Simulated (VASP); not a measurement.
A run of VASP 6.6.1 is set up as follows.

File INCAR:

```
SYSTEM = AlRu
ALGO = Normal
EDIFF = 1E-8
ENCUT = 400
GGA = PE
GGA_COMPAT = .False.
ISIF = 2
ISMEAR = -1
LASPH = .True.
LCHARG = .False.
LEFG = .True.
LREAL = .False.
LWAVE = .False.
NBANDS = 16
NELM = 120
PREC = Accurate
SIGMA = 0.05
```

KPOINTS

```
k-points
0
Gamma
  16 16 16
  0 0 0
```

POSCAR

```
AlRu
1.0
    2.9916000000      0.0000000000      0.0000000000
    0.0000000000      2.9916000000      0.0000000000
    0.0000000000      0.0000000000      2.9916000000
Al Ru
1 1
Direct
    0.0000000000      0.0000000000      0.0000000000
    0.5000000000      0.5000000000      0.5000000000
```

Potentials or basis: VASP PAW PBE potentials, release 64 (Al, Ru_pv).

Run with:

```sh
$ cat potpaw_PBE.64/Al/POTCAR potpaw_PBE.64/Ru_pv/POTCAR > POTCAR
$ mpirun -np 1 vasp_std > vasp.out
```

Problem. Estimate the pressure.

Solution. 2.1 GPa.

Problem. What does it give for the band gap on the k mesh?

Solution. Zero (an odd number of electrons rules out a gap without spin polarisation).

Timing: the VASP run behind this (2 atoms in its input) took 32 s of wall time on one MPI rank of Intel Xeon (Emerald Rapids). The host was shared, so the time is rough.
